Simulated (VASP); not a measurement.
# HfO2: single point with PBEsol

The system is HfO2.

```
Hf O
1.0
     5.22772    0.00000    0.00000
     0.00000    5.01706    0.00000
     0.00000    0.00000    5.04129
Hf O
4 8
Direct
  0.96708 0.73244 0.74229
  0.53292 0.73244 0.24229
  0.46708 0.26756 0.74229
  0.03292 0.26756 0.24229
  0.63198 0.92829 0.87993
  0.86802 0.92829 0.37993
  0.23401 0.54034 0.49078
  0.26599 0.54034 0.99078
  0.76599 0.45966 0.99078
  0.73401 0.45966 0.49078
  0.13198 0.07171 0.87993
  0.36802 0.07171 0.37993
```

```json
{
 "Program": "VASP 6.6.1",
 "Task": "single point",
 "Functional": "PBEsol",
 "Potentials or basis": "VASP PAW PBE potentials, release 64 (Hf_pv, O)",
 "Cutoff": "600 eV",
 "k mesh": "4 × 5 × 4",
 "Occupations": "fermi-dirac, width 0.05 eV",
 "Spin": "no spin polarisation",
 "Dipole correction": "no",
 "Further INCAR settings": "ALGO = Normal; EDIFF = 1e-06; NBANDS = 56"
}
```

| Item | Value |
| --- | --- |
| Pressure | -3.3 GPa |
| Largest force | 0.059 eV/Å |
| Band gap on the k mesh | 4.37 eV (least direct gap 4.62 eV) |

Forces in eV/Å, atoms in the order of the input:
```
Hf  -0.044 -0.004 -0.040
Hf   0.044 -0.004 -0.040
Hf  -0.044  0.004 -0.040
Hf   0.044  0.004 -0.040
O    0.026  0.004  0.016
O   -0.026  0.004  0.016
O   -0.010 -0.037  0.024
O    0.010 -0.037  0.024
O    0.010  0.037  0.024
O   -0.010  0.037  0.024
O    0.026 -0.004  0.016
O   -0.026 -0.004  0.016
```

Stress tensor (GPa, compression positive):
```
-3.40  0.00  0.00
 0.00 -3.29  0.00
 0.00  0.00 -3.26
```

Levels at points of the mesh, in eV from the valence-band top:
```csv
k point,band 40,band 41,band 42,band 43,band 44,band 45,band 46,band 47,band 48,band 49
"(0.00, 0.00, 0.00)",-0.98,-0.74,-0.21,-0.09,0.00,4.81,5.09,5.20,5.63,5.75
"(0.50, 0.00, 0.00)",-0.77,-0.71,-0.71,-0.41,-0.41,5.09,5.09,5.52,5.52,5.67
"(0.00, 0.00, 0.50)",-0.97,-0.35,-0.35,-0.28,-0.28,4.52,4.52,5.21,5.21,6.03
"(0.50, 0.00, 0.50)",-1.44,-0.71,-0.71,-0.71,-0.71,5.08,5.08,5.08,5.08,6.12
```

It took 6.5 min on 1 thread of Oxide Virtual Turin-like Processor, on a shared host, peak memory 0.32 GiB.

Caveat: the cell stands under tension; the PAW data sets were made with another functional, which shifts forces and pressure a little; spin-orbit coupling is left out, which moves the levels of the heavy elements. A k mesh can miss the band edges.
